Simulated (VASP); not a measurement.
# HfO2 in VASP: further runs, part 2 of 2

VASP 6.6.1. The steps go on from the part before.

## Step 3: Single point, LDA

Input file INCAR:

```
SYSTEM = HfO2
  PREC = Accurate
  ENCUT = 520
  EDIFF = 1E-6
  ISMEAR = 0
  SIGMA = 0.01
  LREAL = .FALSE.
  LASPH = .TRUE.
  NELM = 80
  ALGO = Normal
  ISIF = 2
  LWAVE = .FALSE.
  LCHARG = .TRUE.
  LDIPOL = .TRUE.
  IDIPOL = 3
  DIPOL = 0.5 0.5 0.303
  LELF = .TRUE.
  LVHAR = .TRUE.
  LVACPOTAV = .TRUE.
  NBANDS = 18
```

Input file KPOINTS:

```
regular mesh
0
G
  12 12 1
  0 0 0
```

Input file POSCAR:

```
HfO2
1.0
    3.0960359904      0.0000000000      0.0000000000
   -1.5480179952      2.6812458187      0.0000000000
    0.0000000000      0.0000000000     29.6840926408
Hf O
1 2
Direct
    0.3333333333      0.6666666667      0.3031926934
    0.6666666667      0.3333333333      0.3420346237
    0.6666666667      0.3333333333      0.2643507632
```

Potentials or basis: VASP PAW LDA potentials, release 64 (Hf_pv, O).

The run is started by

```bash
cat potpaw_LDA.64/Hf_pv/POTCAR potpaw_LDA.64/O/POTCAR > POTCAR
mpirun -np 1 vasp_std > vasp.out
```

OUTCAR:

```text
SYSTEM = HfO2
   PREC = Accurate
   ENCUT = 520
   EDIFF = 1E-6
   ISMEAR = 0
   LREAL = .FALSE.
   LASPH = .TRUE.
   NELM = 80
   ISIF = 2

 ion  position               nearest neighbor table
   1  0.333  0.667  0.303-   3 2.13   3 2.13   3 2.13   2 2.13   2 2.13   2 2.13
   2  0.667  0.333  0.342-   1 2.13   1 2.13   1 2.13
   3  0.667  0.333  0.264-   1 2.13   1 2.13   1 2.13

  LATTYP: Found a hexagonal cell.
 ALAT       =     3.0960359904
 C/A-ratio  =     9.5877737639

  Lattice vectors:

 A1 = (   3.0960359904,   0.0000000000,   0.0000000000)
 A2 = (  -1.5480179952,   2.6812458187,   0.0000000000)
 A3 = (   0.0000000000,   0.0000000000,  29.6840926408)

Analysis of symmetry for initial positions (statically):
=====================================================================
 Subroutine PRICEL returns:
 Original cell was already a primitive cell.

 Routine SETGRP: Setting up the symmetry group for a
 hexagonal supercell.

 Subroutine GETGRP returns: Found 12 space group operations
 (whereof  6 operations were pure point group operations)
 out of a pool of 24 trial point group operations.

The static configuration has the point symmetry C_3v.
 The point group associated with its full space group is D_3h.

Analysis of symmetry for dynamics (positions and initial velocities):
=====================================================================
 Subroutine PRICEL returns:
 Original cell was already a primitive cell.

 Routine SETGRP: Setting up the symmetry group for a
 hexagonal supercell.

 Subroutine GETGRP returns: Found 12 space group operations
 (whereof  6 operations were pure point group operations)
 out of a pool of 24 trial point group operations.

The dynamic configuration has the point symmetry C_3v.
 The point group associated with its full space group is D_3h.

 Subroutine INISYM returns: Found 12 space group operations
[... 114 lines left out ...]
  volume/ion in A,a.u.               =      82.14       554.30
  Fermi-wavevector in a.u.,A,eV,Ry     =   0.731690  1.382693  7.284148  0.535370
  Thomas-Fermi vector in A             =   1.823969
   LORBIT       =      0    0 simple, 1 ext, 2 COOP (PROOUT), +10 PAW based schemes
   GGA     = CA    functional components
   LHFCALC =     F    Hartree Fock is set to
   AEXX    =    0.0000 exact exchange contribution
   IVDW    =     0    specifies the selected vdW correction
   LEPSILON=     F    determine dielectric tensor
   LRPA    =     F    only Hartree local field effects (RPA)
 non-spin polarized calculation
 Gauss-broadening in eV      SIGMA  =   0.01
  energy-cutoff  :      520.00
  volume of cell :      246.41
 maximum number of plane-waves:      6696
 NGX is ok and might be reduce to    24
   NGX = 11   NGY = 11   NGZ =111

 dipolmoment           0.000000      0.000000     -0.000003 electrons x Angstroem

 number of electron      21.9999999 magnetization

 dipolmoment           0.000000      0.000000      0.000003 electrons x Angstroem

 Free energy of the ion-electron system (eV)
  ---------------------------------------------------
  ext. energy  EPLUGINS =         0.00000000
  ---------------------------------------------------
  free energy    TOTEN  =       -30.45793462 eV

  energy without entropy =      -30.45793462  energy(sigma->0) =      -30.45793462

 E-fermi :  -6.7320     XC(G=0):  -2.0874

 val. band max:       -6.8581630377   @ k =   0.1667   0.1667   0.0000
 cond. band min:      -4.9827848587   @ k =   0.2500   0.2500   0.0000
 fundamental gap:      1.8753781790
 Fermi energy:        -6.7320183011

 k-point     1 :       0.0000    0.0000    0.0000
  band No.  band energies     occupation
      1     -36.5688      2.00000
      2     -36.1666      2.00000
      3     -36.1666      2.00000
      4     -24.4808      2.00000
      5     -22.2611      2.00000
      6     -11.3853      2.00000
[... 376 lines left out ...]
      5     -22.9310      2.00000
      6     -11.3458      2.00000
[... 10 lines left out ...]
     17       5.9162      0.00000
     18       5.9526      0.00000

------------------------ aborting loop because EDIFF is reached ----------------------------------------

  FORCE on cell =-STRESS in cart. coord.  units (eV):
  Direction    XX          YY          ZZ          XY          YZ          ZX
  --------------------------------------------------------------------------------------
  -------------------------------------------------------------------------------------
  Total       -2.1177601     -2.1177601     -1.0998700      0.0000000     -0.0000000      0.0000000
  in kB      -13.7695873    -13.7695873     -7.1513087      0.0000000     -0.0000000      0.0000000
  external PRESSURE =     -11.5634944 kB  Pullay stress =       0.0000000 kB

 VOLUME and BASIS-vectors are now :
 -----------------------------------------------------------------------------
  energy-cutoff  :      520.00
  volume of cell :      246.41
      direct lattice vectors                 reciprocal lattice vectors
     3.096035990  0.000000000  0.000000000     0.322993661  0.186480477  0.000000000
    -1.548017995  2.681245819  0.000000000     0.000000000  0.372960955  0.000000000
     0.000000000  0.000000000 29.684092641     0.000000000  0.000000000  0.033688077

 POSITION                                       TOTAL-FORCE (eV/Angst)
 -----------------------------------------------------------------------------------
     -0.00000      1.78750      9.00000        -0.000000     -0.000000      0.000000
      1.54802      0.89375     10.15299        -0.000000      0.000000     -0.456545
      1.54802      0.89375      7.84701         0.000000      0.000000      0.456545
 -----------------------------------------------------------------------------------
    total drift:                               -0.000000      0.000000      0.000119

  FREE ENERGIE OF THE ION-ELECTRON SYSTEM (eV)
  ---------------------------------------------------
  free  energy   TOTEN  =       -30.4579346170 eV

  energy  without entropy=      -30.4579346170  energy(sigma->0) =      -30.45793462

 vacuum level on the upper side and lower side of the slab         1.639         1.639
```

stdout:

```text
POSCAR found type information on POSCAR HfO
 POSCAR found :  2 types and       3 ions
 scaLAPACK will be used
 LDA part: xc-table for (Slater(with rela. corr.)+CA(PZ))
 , standard interpolation
 POSCAR, INCAR and KPOINTS ok, starting setup
 FFT: planning ... GRIDC
 FFT: planning ... GRID_SOFT
 FFT: planning ... GRID
 WAVECAR not read
 entering main loop
 -----------------------------------------------------------------------------
|                                                                             |
|           W    W    AA    RRRRR   N    N  II  N    N   GGGG   !!!           |
|           W    W   A  A   R    R  NN   N  II  NN   N  G    G  !!!           |
|           W    W  A    A  R    R  N N  N  II  N N  N  G       !!!           |
|           W WW W  AAAAAA  RRRRR   N  N N  II  N  N N  G  GGG   !            |
|           WW  WW  A    A  R   R   N   NN  II  N   NN  G    G                |
|           W    W  A    A  R    R  N    N  II  N    N   GGGG   !!!           |
|                                                                             |
|     Did not find any points to average over, which means that no vacuum     |
|     field-free region was found. Please increase the size of  your cell     |
|     in the dimension of the dipole correction to obtain accurate            |
|     workfunction values.                                                    |
|                                                                             |
 -----------------------------------------------------------------------------
```

Wall time 4.7 min (1 thread of Intel Xeon 8259CL, shared host); peak memory 0.32 GiB.

Results:

* Free energy: -30.4579 eV
* Largest force: 0.457 eV/Å
* Band gap on the k mesh: 1.88 eV (least direct gap 1.97 eV)

Forces on the atoms (eV/Å):
```
Hf   0.000  0.000  0.000
O    0.000  0.000 -0.457
O    0.000  0.000  0.457
```

Caveat: spin-orbit coupling is left out, which moves the levels of the heavy elements.

## Step 4: Single point, r2SCAN

POSCAR is that of step 3.

Input file INCAR.step1:

```
PREC = Accurate
ENCUT = 520
ISMEAR = 0
SIGMA = 0.01
LREAL = False
LASPH = True
NELM = 60
LDIPOL = True
IDIPOL = 3
DIPOL = 0.5 0.5 0.303
NBANDS = 18
GGA = PE
ALGO = Normal
EDIFF = 1E-4
LWAVE = True
LCHARG = False
```

Input file INCAR.step2:

```
PREC = Accurate
ENCUT = 520
EDIFF = 1E-6
ISMEAR = 0
SIGMA = 0.01
LREAL = False
LASPH = True
NELM = 60
ALGO = Normal
ISIF = 2
LWAVE = False
LCHARG = False
LDIPOL = True
IDIPOL = 3
DIPOL = 0.5 0.5 0.303
METAGGA = R2SCAN
LMIXTAU = True
NBANDS = 18
ISTART = 1
```

Input file KPOINTS:

```
Automatic mesh
0
Gamma
  12 12 1
```

Potentials or basis: VASP PAW PBE potentials, release 64 (Hf_pv, O).

The run is started by

```bash
cat potpaw_PBE.64/Hf_pv/POTCAR potpaw_PBE.64/O/POTCAR > POTCAR
cp INCAR.step1 INCAR
mpirun -np 1 vasp_std > vasp.out
cp INCAR.step2 INCAR
mpirun -np 1 vasp_std > vasp.out
```

Run time: 19 min. Hardware: 1 thread of Intel Xeon 8259CL, shared host; peak memory 0.43 GiB.

The run converged. Its results:

| Item | Value |
| --- | --- |
| Free energy | -66.0620 eV |
| Largest force | 0.173 eV/Å |
| Band gap on the k mesh | 2.46 eV (least direct gap 2.57 eV) |

Forces on the atoms (eV/Å):
```
Hf   0.000  0.000  0.000
O    0.000  0.000 -0.173
O    0.000  0.000  0.173
```

Levels at points of the mesh, in eV from the valence-band top:
```
           k point  band 7  band 8  band 9  band 10  band 11  band 12  band 13  band 14  band 15  band 16
(0.00, 0.00, 0.00)   -3.25   -3.25   -1.86    -1.86    -0.22     4.19     6.03     6.72     6.72     7.34
(0.50, 0.00, 0.00)   -3.02   -3.00   -2.91    -1.70    -0.10     2.91     6.95     7.54     8.03     9.70
```

Caveat: the PAW data sets were made with another functional, which shifts forces and pressure a little; spin-orbit coupling is left out, which moves the levels of the heavy elements.

## Step 5: Single point, PBE, non-collinear spin, zero start, spin-orbit coupling

Input file INCAR:

```
PREC = Accurate ; ENCUT = 520
EDIFF = 1E-6 ; ISMEAR = 0
SIGMA = 0.01 ; LREAL = F
LASPH = T ; NELM = 150
ALGO = Normal ; ISIF = 2
LWAVE = F ; LCHARG = F
LNONCOLLINEAR = T ; MAGMOM = 0 0 0 0 0 0 0 0 0
LORBIT = 11 ; LSORBIT = T
GGA_COMPAT = F ; LORBMOM = T
LMAXMIX = 4 ; LDIPOL = T
IDIPOL = 3 ; DIPOL = 0.5 0.5 0.303
GGA = PE ; NBANDS = 35
```

Input file KPOINTS:

```
Automatic mesh
0
Gamma
  6 6 1
```

POSCAR is that of step 4.

The run is started by

```bash
cat potpaw_PBE.64/Hf_pv/POTCAR potpaw_PBE.64/O/POTCAR > POTCAR
mpirun -np 1 vasp_ncl > vasp.out
```

Run time: 13 min. Hardware: 1 thread of Intel Xeon 8259CL, shared host; peak memory 0.91 GiB.

The run converged. Its results:

| Item | Value |
| --- | --- |
| Free energy | -28.7789 eV |
| Largest force | 0.298 eV/Å |
| Net moment | 0.00 μB per cell |
| Valence electrons inside the program's atomic spheres | Hf 8.61; O 5.03 |

Forces on the atoms (eV/Å):
```
Hf   0.000  0.000  0.000
O    0.000  0.000  0.298
O    0.000  0.000 -0.298
```

Moments on the atoms (μB; x, y, z):
```
Hf  0.00 0.00 0.00
O   0.00 0.00 0.00
O   0.00 0.00 0.00
```

Caveat: the k points lie up to 0.39 Å⁻¹ apart.

## Step 6: Summary

| level | potentials or basis | spin | k mesh | gap on the mesh (eV) | largest force (eV/Å) |
| --- | --- | --- | --- | --- | --- |
| PBE | VASP PAW PBE potentials, release 64 (Hf_pv, O) | off | 12 × 12 × 1 | 2.02 | 0.29 |
| LDA | VASP PAW LDA potentials, release 64 (Hf_pv, O) | off | 12 × 12 × 1 | 1.88 | 0.46 |
| r2SCAN | VASP PAW PBE potentials, release 64 (Hf_pv, O) | off | 12 × 12 × 1 | 2.46 | 0.17 |
| PBE | VASP PAW PBE potentials, release 64 (Hf_pv, O) | non-collinear, zero start, SOC | 6 × 6 × 1 | - | 0.30 |

Alike in all rows: task single point; cell as given; cutoff (eV) 520; smearing gaussian 0.01 eV.

Caveats: some runs use coarse meshes; spin-orbit coupling is left out, which moves the levels of the heavy elements (at least some runs); the PAW data sets were made with another functional, which shifts forces and pressure a little (at least some runs).

Absolute energies hang on the potentials; compare differences alone.
